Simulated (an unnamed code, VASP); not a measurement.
# La2O in VASP and in the unnamed code

The input INCAR:

```
SYSTEM = La2O
PREC = Accurate
ENCUT = 600
EDIFF = 1E-7
ISMEAR = 0
SIGMA = 0.1
LREAL = .False.
LASPH = .True.
NELM = 80
ALGO = Normal
ISIF = 3
LWAVE = .False.
LCHARG = .False.
GGA = PE
IBRION = 2
NSW = 90
EDIFFG = -0.04
```

Contents of KPOINTS:

```
Automatic mesh
0
Gamma
  4 4 4
  0 0 0
```

The input POSCAR:

```
La2O
1.0
    0.0000000000      3.3793357300      3.3793357300
    3.3793357300      0.0000000000      3.3793357300
    3.3793357300      3.3793357300      0.0000000000
La O
2 1
Direct
    0.2500000000      0.2500000000      0.2500000000
    0.7500000000      0.7500000000      0.7500000000
    0.0000000000      0.0000000000      0.0000000000
```

Input for the unnamed code:

```yaml
crystal:
  lattice:
    - [0.0, 3.37933573, 3.37933573]
    - [3.37933573, 0.0, 3.37933573]
    - [3.37933573, 3.37933573, 0.0]
  atoms:
    - { symbol: La, position: [0.25, 0.25, 0.25] }
    - { symbol: La, position: [0.75, 0.75, 0.75] }
    - { symbol: O, position: [0.0, 0.0, 0.0] }
basis:
  ecutwfc: 420
kpoints:
  mp_grid: { grid: [4, 4, 4] }
hamiltonian:
  xc: pbe
scf:
  occupations: { method: gaussian, width: 0.1 }
  lower_state_search: "off"
output:
  forces: true
  stress: true
  eigenvalues: true
relax:
  adjacent_minimum: "off"
  f_tol: 0.04
  max_steps: 70
  cell: { stress_tol: 0.4 }
```

Change from the starting cell: species swapped into the Na2S type (Fm-3m, No. 225).

Alike in both runs: task relaxation of cell and atoms; functional PBE; k mesh 4 × 4 × 4; occupations gaussian, width 0.1 eV; no spin polarisation.

|  | VASP | unnamed code |
| --- | --- | --- |
| version | VASP 6.6.1 | unnamed code |
| potentials or method | VASP PAW PBE potentials, release 64 (La, O), cutoff 600 eV | scalar-relativistic, plane waves, PAW |
| valence electrons in the cell | 28 | 28 |

```csv
,VASP,unnamed code,unnamed code less VASP
"gap on the k mesh at the Fermi level, each at its own relaxed structure (eV)",none,none,-
relaxed volume (Å³/atom),21.59,21.69,+0.101
relaxed cell length with the largest relative difference (Å),4.508,4.515,+0.0070
```

A gap of «none» marks a metal or a gap that the smearing closes.

The k mesh is coarse, so the values compare programs but aren't converged. Neither program's run includes spin-orbit coupling. Noted on VASP's run: the volume moved by over 15 %.

Time and hardware:

|  | VASP | unnamed code |
| --- | --- | --- |
| wall time | not given | 11 s |
| run on | 1 core | 1 thread |
| processor | Intel Xeon Platinum 8259CL (Skylake/Cascade Lake) | Arm Neoverse N1 |
| launch command | `mpirun -np 1 vasp_std > vasp.out` | `dft run input.yaml --threads 1 --pin off --max-ram 2560MiB --backend cpu --events-out ev --progress --plain --runs-dir out` |

Each time is that of a single run on a shared host, so it is rough. The unnamed code's time covers its whole relaxation, of 5 steps. The unnamed code was a development build.
